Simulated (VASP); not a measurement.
# Ta (Im-3m) in VASP: single point with LDA

Aim: the single point of Ta with LDA.

Everything below comes from runs of VASP 6.6.1. Logs are shortened: lines on timing, memory, paths and dates and some standing lists are left out, and cuts for length are marked.

### Step 1. The cell of the first run

Symmetry: Im-3m, No. 229, cubic system. The conventional cell has a = 3.232 Å, b = 3.232 Å, c = 3.232 Å, α = 90.00°, β = 90.00°, γ = 90.00°. Within 3.7 Å of Ta (site symmetry m-3m) lie 14 Ta at 2.80 to 3.23 Å.

### Step 2. Single point, LDA (16.87 Å³/atom)

File INCAR:

```
SYSTEM = Ta
ALGO = Normal ; EDIFF = 1E-6
ENCUT = 500 ; GGA_COMPAT = .FALSE.
ISIF = 2 ; ISMEAR = 0
LASPH = .TRUE. ; LCHARG = .FALSE.
LREAL = .FALSE. ; LWAVE = .FALSE.
NBANDS = 12 ; NELM = 120
PREC = Accurate ; SIGMA = 0.05
```

File KPOINTS:

```
k-points
0
G
  18 18 18
  0 0 0
```

File POSCAR:

```
Ta
1.0
   -1.6157959235      1.6157959235      1.6157959235
    1.6157959235     -1.6157959235      1.6157959235
    1.6157959235      1.6157959235     -1.6157959235
Ta
1
Direct
    0.0000000000      0.0000000000      0.0000000000
```

Potentials or basis: VASP PAW LDA potentials, release 64 (Ta_pv).

Command:

```sh
$ cat potpaw_LDA.64/Ta_pv/POTCAR > POTCAR
$ mpirun -np 1 vasp_std > vasp.out
```

OUTCAR:

```text
SYSTEM = Ta
   EDIFF = 1E-6
   ENCUT = 500
   ISIF = 2
   ISMEAR = 0
   LASPH = .TRUE.
   LREAL = .FALSE.
   NELM = 120
   PREC = Accurate

 ion  position               nearest neighbor table
   1  0.000  0.000  0.000-

  LATTYP: Found a body centered cubic cell.
 ALAT       =     3.2315918470

  Lattice vectors:

 A1 = (  -1.6157959235,   1.6157959235,   1.6157959235)
 A2 = (   1.6157959235,  -1.6157959235,   1.6157959235)
 A3 = (   1.6157959235,   1.6157959235,  -1.6157959235)

Analysis of symmetry for initial positions (statically):
=====================================================================
 Subroutine PRICEL returns:
 Original cell was already a primitive cell.

 Routine SETGRP: Setting up the symmetry group for a
 body centered cubic supercell.

 Subroutine GETGRP returns: Found 48 space group operations
 (whereof 48 operations were pure point group operations)
 out of a pool of 48 trial point group operations.

The static configuration has the point symmetry O_h .

Analysis of symmetry for dynamics (positions and initial velocities):
=====================================================================
 Subroutine PRICEL returns:
 Original cell was already a primitive cell.

 Routine SETGRP: Setting up the symmetry group for a
 body centered cubic supercell.

 Subroutine GETGRP returns: Found 48 space group operations
 (whereof 48 operations were pure point group operations)
 out of a pool of 48 trial point group operations.

The dynamic configuration has the point symmetry O_h .

 Subroutine INISYM returns: Found 48 space group operations
 (whereof 48 operations are pure point group operations),
 and found     1 'primitive' translations

----------------------------------------------------------------------------------------

                                     Primitive cell

  volume of cell :      16.8741

  direct lattice vectors                    reciprocal lattice vectors
    -1.615795923  1.615795923  1.615795923     0.000000000  0.309445019  0.309445019
     1.615795923 -1.615795923  1.615795923     0.309445019  0.000000000  0.309445019
     1.615795923  1.615795923 -1.615795923     0.309445019  0.309445019  0.000000000

  length of vectors
     2.798640634  2.798640634  2.798640634     0.437621342  0.437621342  0.437621342

  position of ions in fractional coordinates (direct lattice)
     0.000000000  0.000000000  0.000000000

  ion indices of the primitive-cell ions
   primitive index   ion index
                 1           1

----------------------------------------------------------------------------------------

 KPOINTS: k-points

Automatic generation of k-mesh.
 Grid dimensions read from file:
 generate k-points for:   18   18   18

 Generating k-lattice:

  Cartesian coordinates                     Fractional coordinates (reciprocal lattice)
     0.000000000  0.017191390  0.017191390     0.055555556  0.000000000  0.000000000
     0.017191390  0.000000000  0.017191390     0.000000000  0.055555556  0.000000000
     0.017191390  0.017191390  0.000000000     0.000000000  0.000000000  0.055555556

  Length of vectors
     0.024312297  0.024312297  0.024312297

  Shift w.r.t. Gamma in fractional coordinates (k-lattice)
     0.000000000  0.000000000  0.000000000

 Subroutine IBZKPT returns following result:
 ===========================================

 Found    195 irreducible k-points:

 Following reciprocal coordinates:
            Coordinates               Weight
  0.000000  0.000000  0.000000      1.000000
  0.055556  0.000000  0.000000     12.000000
  0.111111  0.000000  0.000000     12.000000
  0.166667  0.000000  0.000000     12.000000
  0.222222  0.000000  0.000000     12.000000
  0.277778  0.000000  0.000000     12.000000
[... 16 lines left out ...]
  0.333333  0.111111 -0.000000     48.000000
  0.388889  0.111111 -0.000000     48.000000
 [... further k-points ...]
   k-points           NKPTS =    195   k-points in BZ     NKDIM =    195   number of bands    NBANDS=     12
   number of dos      NEDOS =    301   number of ions     NIONS =      1
   total plane-waves  NPLWV =   8000
   dimension x,y,z NGX =    20 NGY =   20 NGZ =   20
   dimension x,y,z NGXF=    40 NGYF=   40 NGZF=   40
   ions per type =               1
   NGX,Y,Z   is equivalent  to a cutoff of  11.88, 11.88, 11.88 a.u.
   NGXF,Y,Z  is equivalent  to a cutoff of  23.76, 23.76, 23.76 a.u.
 SYSTEM =  Ta
   PREC   = accura    normal or accurate (medium, high low for compatibility)
   ISTART =      0    job   : 0-new  1-cont  2-samecut
   ICHARG =      2    charge: 1-file 2-atom 10-const
   ISPIN  =      1    spin polarized calculation?
   LNONCOLLINEAR =      F non collinear calculations
   LSORBIT =      F    spin-orbit coupling
   LASPH  =      T    aspherical Exc in radial PAW
   ENCUT  =  500.0 eV  36.75 Ry    6.06 a.u.   5.10  5.10  5.10*2*pi/ulx,y,z
   NELM   =    120;   NELMIN=  2; NELMDL= -5     # of ELM steps
   EDIFF  = 0.1E-05   stopping-criterion for ELM
   LREAL  =      F    real-space projection
   EDIFFG = 0.1E-04   stopping-criterion for IOM
   NSW    =      0    number of steps for IOM
   IBRION =     -1    ionic relax: 0-MD 1-quasi-New 2-CG
   NFREE  =      0    steps in history (QN), initial steepest desc. (CG)
   ISIF   =      2    stress and relaxation
   ISYM   =      2    0-nonsym 1-usesym 2-fastsym
   POTIM  = 0.5000    time-step for ionic-motion
   TEBEG  =    0.0;   TEEND  =   0.0 temperature during run
   PSTRESS=    0.0 pullay stress
   NELECT =      11.0000    total number of electrons
   NUPDOWN=      -1.0000    fix difference up-down
   EMIN   =  10.00;   EMAX   =-10.00  energy-range for DOS
   EFERMI =   0.00;   METHOD = LEGACY
   ISMEAR =     0;   SIGMA  =   0.05  broadening in eV -4-tet -1-fermi 0-gaus
   EFERMI_NEDOS =   21; number of points for ismear=-14 and -15
   IALGO  =     38    algorithm
   IMIX   =      4    mixing-type and parameters
     AMIX     =   0.40;   BMIX     =  1.00
     AMIX_MAG =   1.60;   BMIX_MAG =  1.00
  volume/ion in A,a.u.               =      16.87       113.87
  Fermi-wavevector in a.u.,A,eV,Ry     =   1.419491  2.682448 27.415112  2.014954
  Thomas-Fermi vector in A             =   2.540506
   LORBIT       =      0    0 simple, 1 ext, 2 COOP (PROOUT), +10 PAW based schemes
   GGA     = CA    functional components
   LHFCALC =     F    Hartree Fock is set to
   AEXX    =    0.0000 exact exchange contribution
   IVDW    =     0    specifies the selected vdW correction
   LEPSILON=     F    determine dielectric tensor
   LRPA    =     F    only Hartree local field effects (RPA)
 non-spin polarized calculation
 Gauss-broadening in eV      SIGMA  =   0.05
  energy-cutoff  :      500.00
  volume of cell :       16.87
 maximum number of plane-waves:       444
   NGX = 11   NGY = 11   NGZ = 11

 number of electron      10.9999998 magnetization

 Free energy of the ion-electron system (eV)
  ---------------------------------------------------
  ext. energy  EPLUGINS =         0.00000000
  ---------------------------------------------------
  free energy    TOTEN  =       -12.82358441 eV

  energy without entropy =      -12.82183186  energy(sigma->0) =      -12.82270814

 E-fermi :   5.9362     XC(G=0): -13.1311

 val. band max:        5.9319901402   @ k =  -0.2778   0.3889   0.1111
 cond. band min:       5.9440901545   @ k =   0.3889   0.2222  -0.0000
 fundamental gap:      0.0121000142
 Fermi energy:         5.9362012580

 k-point     1 :       0.0000    0.0000    0.0000
  band No.  band energies     occupation
      1     -26.6921      2.00000
      2     -26.6921      2.00000
      3     -26.6921      2.00000
      4      -2.1290      2.00000
      5       6.6149      0.00000
      6       6.6149      0.00000
      7       6.6149      0.00000
      8      10.1133      0.00000
      9      10.1133      0.00000
     10      19.8567      0.00000
     11      21.3334      0.00000
     12      21.3334      0.00000

 k-point     2 :       0.0556    0.0000    0.0000
  band No.  band energies     occupation
      1     -26.7414      2.00000
      2     -26.7069      2.00000
      3     -26.6924      2.00000
      4      -1.9776      2.00000
      5       6.5163      0.00000
      6       6.5889      0.00000
      7       6.7629      0.00000
      8       9.9474      0.00000
      9      10.1127      0.00000
     10      19.8567      0.00000
     11      21.4729      0.00000
     12      21.5940      0.00000

 k-point     3 :       0.1111    0.0000    0.0000
  band No.  band energies     occupation
      1     -26.8816      2.00000
      2     -26.7494      2.00000
      3     -26.6934      2.00000
      4      -1.5414      2.00000
      5       6.2453      0.00000
      6       6.4776      0.00000
      7       7.2022      0.00000
      8       9.6046      0.00000
      9      10.1200      0.00000
     10      19.8565      0.00000
     11      21.8307      0.00000
     12      22.3492      0.00000

 k-point     4 :       0.1667    0.0000    0.0000
  band No.  band energies     occupation
      1     -27.0909      2.00000
      2     -26.8140      2.00000
      3     -26.6950      2.00000
      4      -0.8772      2.00000
      5       5.8621      1.96387
      6       6.2301      0.00000
      7       7.9189      0.00000
      8       9.3763      0.00000
      9      10.1569      0.00000
     10      19.8561      0.00000
     11      22.1745      0.00000
     12      23.5333      0.00000

 k-point     5 :       0.2222    0.0000    0.0000
  band No.  band energies     occupation
      1     -27.3394      2.00000
      2     -26.8921      2.00000
      3     -26.6970      2.00000
      4      -0.0918      2.00000
      5       5.4347      2.00000
      6       5.9208      1.33726
      7       8.8880      0.00000
      8       9.4037      0.00000
      9      10.2463      0.00000
     10      19.8553      0.00000
     11      22.0473      0.00000
     12      24.2003      0.00000
[... 228 lines left out ...]
      1     -27.6272      2.00000
      2     -26.9901      2.00000
      3     -26.7589      2.00000
      4       1.0274      2.00000
      5       5.0088      2.00000
      6       5.4191      2.00000
      7       9.2069      0.00000
      8      10.6786      0.00000
      9      10.8036      0.00000
     10      19.8517      0.00000
     11      21.4204      0.00000
     12      23.2283      0.00000

 k-point    22 :       0.2778    0.1111    0.0000
  band No.  band energies     occupation
      1     -27.8233      2.00000
      2     -27.0818      2.00000
      3     -26.7637      2.00000
      4       1.5364      2.00000
      5       4.6876      2.00000
      6       5.6209      2.00000
      7       9.5208      0.00000
      8      10.9423      0.00000
      9      12.0322      0.00000
     10      19.8337      0.00000
     11      20.2710      0.00000
     12      21.8995      0.00000

 k-point    23 :       0.3333    0.1111   -0.0000
  band No.  band energies     occupation
      1     -27.9785      2.00000
      2     -27.1570      2.00000
      3     -26.7671      2.00000
      4       1.7198      2.00000
      5       4.4541      2.00000
      6       6.2188      0.00000
      7       9.8166      0.00000
      8      11.0881      0.00000
      9      13.3721      0.00000
     10      19.2369      0.00000
     11      19.8670      0.00000
     12      20.4600      0.00000

 k-point    24 :       0.3889    0.1111   -0.0000
  band No.  band energies     occupation
      1     -28.0778      2.00000
      2     -27.2061      2.00000
      3     -26.7692      2.00000
      4       1.7268      2.00000
      5       4.3107      2.00000
      6       6.9092      0.00000
      7       9.8940      0.00000
      8      11.3113      0.00000
      9      14.4717      0.00000
     10      18.3915      0.00000
     11      19.4988      0.00000
     12      19.8807      0.00000

 [... further k-points ...]

------------------------ aborting loop because EDIFF is reached ----------------------------------------

  FORCE on cell =-STRESS in cart. coord.  units (eV):
  Direction    XX          YY          ZZ          XY          YZ          ZX
  --------------------------------------------------------------------------------------
  -------------------------------------------------------------------------------------
  Total        0.5904462      0.5904462      0.5904462      0.0000000      0.0000000      0.0000000
  in kB       56.0623599     56.0623599     56.0623599      0.0000000      0.0000000      0.0000000
  external PRESSURE =      56.0623599 kB  Pullay stress =       0.0000000 kB

 VOLUME and BASIS-vectors are now :
 -----------------------------------------------------------------------------
  energy-cutoff  :      500.00
  volume of cell :       16.87
      direct lattice vectors                 reciprocal lattice vectors
    -1.615795923  1.615795923  1.615795923     0.000000000  0.309445019  0.309445019
     1.615795923 -1.615795923  1.615795923     0.309445019  0.000000000  0.309445019
     1.615795923  1.615795923 -1.615795923     0.309445019  0.309445019  0.000000000

 POSITION                                       TOTAL-FORCE (eV/Angst)
 -----------------------------------------------------------------------------------
      0.00000      0.00000      0.00000        -0.000000      0.000000     -0.000000
 -----------------------------------------------------------------------------------
    total drift:                                0.000000     -0.000000      0.000000

  FREE ENERGIE OF THE ION-ELECTRON SYSTEM (eV)
  ---------------------------------------------------
  free  energy   TOTEN  =       -12.8235844087 eV

  energy  without entropy=      -12.8218318616  energy(sigma->0) =      -12.82270814
```

Run time: 13 s. Hardware: 1 thread of Intel Xeon 8481C, shared host; peak memory 0.15 GiB.

What came out:

```
Free energy            : -12.8236 eV
Pressure               : 5.6 GPa
Band gap on the k mesh : zero (an odd number of electrons rules out a gap without spin polarisation)
```

Levels at points of the mesh, in eV from the Fermi level:
```tsv
k point	band 2	band 3	band 4	band 5	band 6	band 7	band 8	band 9
(0.00, 0.00, 0.00)	-32.63	-32.63	-8.07	0.68	0.68	0.68	4.18	4.18
(0.50, 0.00, 0.00)	-33.10	-32.64	-4.66	-1.77	2.09	4.10	5.20	8.42
(0.50, 0.50, 0.50)	-33.65	-33.65	-4.21	-4.21	7.35	7.35	7.35	9.39
```

Caveat: the cell stands under pressure; spin-orbit coupling is left out, which moves the levels of the heavy elements.
